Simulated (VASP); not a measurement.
# BeSe (F-43m) in VASP: notebook, part 2 of 2

VASP 6.6.1. The steps go on from the part before.

### 3 Relaxation of cell and atoms, r2SCAN

This run uses another cell than the first one, of 16.29 Å³/atom.

POSCAR reads:

```
BeSe
1.0
    0.0000000000      2.5350000000      2.5350000000
    2.5350000000      0.0000000000      2.5350000000
    2.5350000000      2.5350000000      0.0000000000
Be Se
1 1
Direct
    0.0000000000      0.0000000000      0.0000000000
    0.2500000000      0.2500000000      0.2500000000
```

INCAR.step1 reads:

```
ALGO = Normal ; EDIFF = 1E-5
EDIFFG = -0.005 ; ENCUT = 660
GGA = PE ; GGA_COMPAT = False
IBRION = 2 ; ISIF = 3
ISMEAR = 1 ; LASPH = True
LCHARG = False ; LREAL = False
LWAVE = True ; NELM = 120
NELMIN = 4 ; NSW = 100
PREC = Accurate ; SIGMA = 0.01
```

INCAR.step2 reads:

```
ALGO = Normal ; EDIFF = 1E-7
EDIFFG = -0.03 ; ENCUT = 660
GGA_COMPAT = False ; IBRION = 2
ISIF = 3 ; ISMEAR = 1
ISTART = 1 ; LASPH = True
LCHARG = False ; LMIXTAU = True
LREAL = False ; LWAVE = False
METAGGA = R2SCAN ; NELM = 120
NELMIN = 4 ; NSW = 60
PREC = Accurate ; SIGMA = 0.01
```

KPOINTS reads:

```
k-points
0
Gamma
  6 6 6
```

Potentials or basis: VASP PAW PBE potentials, release 64 (Be, Se).

Launch:

```bash
$ cat potpaw_PBE.64/Be/POTCAR potpaw_PBE.64/Se/POTCAR > POTCAR
$ cp INCAR.step1 INCAR
$ mpirun -np 1 vasp_std > vasp.out
$ cp INCAR.step2 INCAR
$ mpirun -np 1 vasp_std > vasp.out
```

OUTCAR:

```text
EDIFF = 1E-7
   EDIFFG = -0.03
   ENCUT = 660
   IBRION = 2
   ISIF = 3
   ISMEAR = 1
   ISTART = 1
   LASPH = True
   LREAL = False
   METAGGA = R2SCAN
   NELM = 120
   NELMIN = 4
   NSW = 60
   PREC = Accurate

 ion  position               nearest neighbor table
   1  0.000  0.000  0.000-   2 2.20   2 2.20   2 2.20   2 2.20
   2  0.250  0.250  0.250-   1 2.20   1 2.20   1 2.20   1 2.20

  LATTYP: Found a face centered cubic cell.
 ALAT       =     5.0700000000

  Lattice vectors:

 A1 = (   0.0000000000,   2.5350000000,   2.5350000000)
 A2 = (   2.5350000000,   0.0000000000,   2.5350000000)
 A3 = (   2.5350000000,   2.5350000000,   0.0000000000)

Analysis of symmetry for initial positions (statically):
=====================================================================
 Subroutine PRICEL returns:
 Original cell was already a primitive cell.

 Routine SETGRP: Setting up the symmetry group for a
 face centered cubic supercell.

 Subroutine GETGRP returns: Found 24 space group operations
 (whereof 24 operations were pure point group operations)
 out of a pool of 48 trial point group operations.

The static configuration has the point symmetry T_d .

Analysis of symmetry for dynamics (positions and initial velocities):
=====================================================================
 Subroutine PRICEL returns:
 Original cell was already a primitive cell.

 Routine SETGRP: Setting up the symmetry group for a
 face centered cubic supercell.

 Subroutine GETGRP returns: Found 24 space group operations
 (whereof 24 operations were pure point group operations)
 out of a pool of 48 trial point group operations.

The dynamic configuration has the point symmetry T_d .

 Subroutine INISYM returns: Found 24 space group operations
 (whereof 24 operations are pure point group operations),
 and found     1 'primitive' translations

----------------------------------------------------------------------------------------

                                     Primitive cell

  volume of cell :      32.5810

  direct lattice vectors                    reciprocal lattice vectors
     0.000000000  2.535000000  2.535000000    -0.197238659  0.197238659  0.197238659
     2.535000000  0.000000000  2.535000000     0.197238659 -0.197238659  0.197238659
     2.535000000  2.535000000  0.000000000     0.197238659  0.197238659 -0.197238659

  length of vectors
     3.585031381  3.585031381  3.585031381     0.341627378  0.341627378  0.341627378

  position of ions in fractional coordinates (direct lattice)
     0.000000000  0.000000000  0.000000000
     0.250000000  0.250000000  0.250000000

  ion indices of the primitive-cell ions
   primitive index   ion index
                 1           1
                 2           2

----------------------------------------------------------------------------------------

 KPOINTS: k-points

Automatic generation of k-mesh.
 Grid dimensions read from file:
 generate k-points for:    6    6    6

 Generating k-lattice:

  Cartesian coordinates                     Fractional coordinates (reciprocal lattice)
    -0.032873110  0.032873110  0.032873110     0.166666667  0.000000000  0.000000000
     0.032873110 -0.032873110  0.032873110     0.000000000  0.166666667  0.000000000
     0.032873110  0.032873110 -0.032873110     0.000000000  0.000000000  0.166666667

  Length of vectors
     0.056937896  0.056937896  0.056937896

  Shift w.r.t. Gamma in fractional coordinates (k-lattice)
     0.000000000  0.000000000  0.000000000

 Subroutine IBZKPT returns following result:
 ===========================================

 Found     16 irreducible k-points:

 Following reciprocal coordinates:
            Coordinates               Weight
  0.000000  0.000000  0.000000      1.000000
  0.166667  0.000000  0.000000      8.000000
  0.333333  0.000000  0.000000      8.000000
  0.500000  0.000000  0.000000      4.000000
  0.166667  0.166667  0.000000      6.000000
  0.333333  0.166667  0.000000     24.000000
[... 8 lines left out ...]
 -0.333333  0.333333  0.166667     24.000000
 -0.333333  0.500000  0.166667     12.000000
   k-points           NKPTS =     16   k-points in BZ     NKDIM =     16   number of bands    NBANDS=      8
   number of dos      NEDOS =    301   number of ions     NIONS =      2
   total plane-waves  NPLWV =  27000
   dimension x,y,z NGX =    30 NGY =   30 NGZ =   30
   dimension x,y,z NGXF=    60 NGYF=   60 NGZF=   60
   ions per type =               1   1
   NGX,Y,Z   is equivalent  to a cutoff of  13.91, 13.91, 13.91 a.u.
   NGXF,Y,Z  is equivalent  to a cutoff of  27.82, 27.82, 27.82 a.u.
 SYSTEM =  unknown system
   PREC   = accura    normal or accurate (medium, high low for compatibility)
   ISTART =      1    job   : 0-new  1-cont  2-samecut
   ICHARG =      0    charge: 1-file 2-atom 10-const
   ISPIN  =      1    spin polarized calculation?
   LNONCOLLINEAR =      F non collinear calculations
   LSORBIT =      F    spin-orbit coupling
   LASPH  =      T    aspherical Exc in radial PAW
   ENCUT  =  660.0 eV  48.51 Ry    6.96 a.u.   7.51  7.51  7.51*2*pi/ulx,y,z
   NELM   =    120;   NELMIN=  4; NELMDL=  0     # of ELM steps
   EDIFF  = 0.1E-06   stopping-criterion for ELM
   LREAL  =      F    real-space projection
   EDIFFG = -.3E-01   stopping-criterion for IOM
   NSW    =     60    number of steps for IOM
   IBRION =      2    ionic relax: 0-MD 1-quasi-New 2-CG
   NFREE  =      1    steps in history (QN), initial steepest desc. (CG)
   ISIF   =      3    stress and relaxation
   ISYM   =      2    0-nonsym 1-usesym 2-fastsym
   POTIM  = 0.5000    time-step for ionic-motion
   TEBEG  =    0.0;   TEEND  =   0.0 temperature during run
   PSTRESS=    0.0 pullay stress
   NELECT =       8.0000    total number of electrons
   NUPDOWN=      -1.0000    fix difference up-down
   EMIN   =  10.00;   EMAX   =-10.00  energy-range for DOS
   EFERMI =   0.00;   METHOD = LEGACY
   ISMEAR =     1;   SIGMA  =   0.01  broadening in eV -4-tet -1-fermi 0-gaus
   EFERMI_NEDOS =   21; number of points for ismear=-14 and -15
   IALGO  =     38    algorithm
   IMIX   =      4    mixing-type and parameters
     AMIX     =   0.40;   BMIX     =  1.00
     AMIX_MAG =   1.60;   BMIX_MAG =  1.00
  volume/ion in A,a.u.               =      16.29       109.93
  Fermi-wavevector in a.u.,A,eV,Ry     =   1.025141  1.937235 14.298549  1.050914
  Thomas-Fermi vector in A             =   2.158965
   LORBIT       =      0    0 simple, 1 ext, 2 COOP (PROOUT), +10 PAW based schemes
   METAGGA = R2SCAN    functional components
   LHFCALC =     F    Hartree Fock is set to
   AEXX    =    0.0000 exact exchange contribution
   IVDW    =     0    specifies the selected vdW correction
   LEPSILON=     F    determine dielectric tensor
   LRPA    =     F    only Hartree local field effects (RPA)
 conjugate gradient relaxation of ions
 non-spin polarized calculation
 Methfessel and Paxton  Order N= 1 SIGMA  =   0.01
  energy-cutoff  :      660.00
  volume of cell :       32.58
 maximum number of plane-waves:      1278
   NGX = 15   NGY = 15   NGZ = 15

--------------------------------------- Ionic step        1  -------------------------------------------

 number of electron       7.9999999 magnetization

 Free energy of the ion-electron system (eV)
  ---------------------------------------------------
  ext. energy  EPLUGINS =         0.00000000
  ---------------------------------------------------
  free energy    TOTEN  =       -20.49686792 eV

  energy without entropy =      -20.49687597  energy(sigma->0) =      -20.49687060

 E-fermi :   3.5508     XC(G=0): -10.0396

 val. band max:        3.5423858631   @ k =   0.0000   0.0000   0.0000
 cond. band min:       6.5437290241   @ k =   0.5000   0.5000   0.0000
 fundamental gap:      3.0013431610
 Fermi energy:         3.5508043439

 k-point     1 :       0.0000    0.0000    0.0000
  band No.  band energies     occupation
      1     -11.0930      2.00000
      2       3.5424      2.00001
      3       3.5424      2.00001
      4       3.5424      1.99998
      5       9.0197      0.00000
      6       9.1143      0.00000
      7       9.1143      0.00000
      8       9.1143      0.00000
[... 232 lines left out ...]
  energy  without entropy=      -20.5238523296  energy(sigma->0) =      -20.52384696

--------------------------------------- Ionic step        3  -------------------------------------------

 number of electron       8.0000001 magnetization

 Free energy of the ion-electron system (eV)
  ---------------------------------------------------
  ext. energy  EPLUGINS =         0.00000000
  ---------------------------------------------------
  free energy    TOTEN  =       -20.52637062 eV

  energy without entropy =      -20.52637867  energy(sigma->0) =      -20.52637330

 E-fermi :   2.9928     XC(G=0):  -9.7944

 val. band max:        2.9844117863   @ k =   0.0000   0.0000   0.0000
 cond. band min:       6.1136773712   @ k =   0.5000   0.5000   0.0000
 fundamental gap:      3.1292655849
 Fermi energy:         2.9928305542

 k-point     1 :       0.0000    0.0000    0.0000
  band No.  band energies     occupation
      1     -11.2553      2.00000
      2       2.9844      2.00000
      3       2.9844      2.00000
      4       2.9844      2.00000
      5       7.9998      0.00000
      6       8.5778      0.00000
      7       8.5778      0.00000
      8       8.5778      0.00000
[... 192 lines left out ...]
  FREE ENERGIE OF THE ION-ELECTRON SYSTEM (eV)
  ---------------------------------------------------
  free  energy   TOTEN  =       -20.5263706171 eV

  energy  without entropy=      -20.5263786697  energy(sigma->0) =      -20.52637330

 reached required accuracy - stopping structural energy minimisation
```

It took 3.1 min on 1 thread of Intel Xeon 8259CL, shared host; peak memory 0.19 GiB.

Results:

| Property | Result |
| --- | --- |
| Free energy | -20.5264 eV |
| Relaxed volume | 17.25 Å³/atom |
| Relaxed cell | a = 3.654 Å, b = 3.654 Å, c = 3.654 Å, α = 60.00°, β = 60.00°, γ = 60.00° |
| Space group after relaxing (to 0.1 Å) | F-43m (No. 216) |
| Energy gained by relaxing | 14.8 meV/atom |
| Ionic steps | 3 |
| Pressure after relaxing | 0.0 GPa |
| Band gap on the k mesh | 3.13 eV (least direct gap 5.02 eV) |

The path:
```tsv
step	energy change (eV)	largest force (eV/Å)	pressure (GPa)	volume (Å³)
1	0.0000	0.0000	5.14	32.58
2	-0.0270	0.0000	-1.34	35.11
3	-0.0295	0.0000	0.01	34.50
```

Final structure:
```cif
data_structure
_symmetry_space_group_name_H-M 'P 1'
_symmetry_Int_Tables_number 1
_cell_length_a 3.6542
_cell_length_b 3.6542
_cell_length_c 3.6542
_cell_angle_alpha 60.000
_cell_angle_beta 60.000
_cell_angle_gamma 60.000
_cell_volume 34.50
loop_
_atom_site_label
_atom_site_type_symbol
_atom_site_fract_x
_atom_site_fract_y
_atom_site_fract_z
_atom_site_occupancy
Be1 Be 0.00000 0.00000 0.00000 1
Se1 Se 0.25000 0.25000 0.25000 1
```

Caveat: the PAW data sets were made with another functional, which shifts forces and pressure a little.
